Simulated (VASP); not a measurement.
Wanted: the native input for a VASP 6.6.1 run.

* Task: single point
* Functional: PBE
* Potentials or basis: VASP PAW PBE potentials, release 64 (Si, Ge_d)
* Cutoff: 520 eV
* k mesh: 6 × 6 × 4
* Occupations: gaussian, width 0.1 eV
* Spin: no spin polarisation
* Dipole correction: no
* Further INCAR settings: ALGO = Normal; EDIFF = 1e-07; NBANDS = 23

The structure of SiGe2 lies in POSCAR:

```
SiGe2
1.0
    3.9439605600      0.0000000000      0.0000000000
   -1.9719802800      3.4155700400      0.0000000000
    0.0000000000      0.0000000000      4.3839514800
Si Ge
1 2
Direct
    0.0000000000      0.0000000000      0.0000000000
    0.3333333300      0.6666666700      0.5000000000
    0.6666666700      0.3333333300      0.5000000000
```

The cell was generated, and may not be a known phase.

The input as run:

INCAR

```
SYSTEM = SiGe2
ALGO     = Normal         ! electronic algorithm
EDIFF    = 1E-7           ! SCF threshold, eV
ENCUT    = 520            ! plane-wave cutoff, eV
GGA      = PE             ! functional
ISIF     = 2              ! what is computed and relaxed
ISMEAR   = 0              ! smearing method
LASPH    = .TRUE.         ! aspherical terms in the spheres
LCHARG   = .FALSE.        ! write CHGCAR
LREAL    = .FALSE.        ! projectors in reciprocal space
LWAVE    = .FALSE.        ! write WAVECAR
NBANDS   = 23             ! bands
NELM     = 60             ! most SCF steps
PREC     = Accurate       ! precision mode
SIGMA    = 0.1            ! smearing width, eV
```

KPOINTS

```
k-points
0
G
  6 6 4
  0 0 0
```

Potentials or basis: VASP PAW PBE potentials, release 64 (Si, Ge_d).

Run with:

```bash
$ cat potpaw_PBE.64/Si/POTCAR potpaw_PBE.64/Ge_d/POTCAR > POTCAR
$ mpirun -np 1 vasp_std > vasp.out
```

Results of the run:

```yaml
Pressure: 10.0 GPa
Band_gap_on_the_k_mesh: zero (bands 16 and 17 overlap by 1.44 eV)
```

Caveat: the stress differs along the axes, from -3 to 16 GPa.

Run time: 40 s on 1 thread of Intel(R) Xeon(R) 6975P-C (Granite Rapids), with other jobs on the host, peak memory 0.18 GiB.
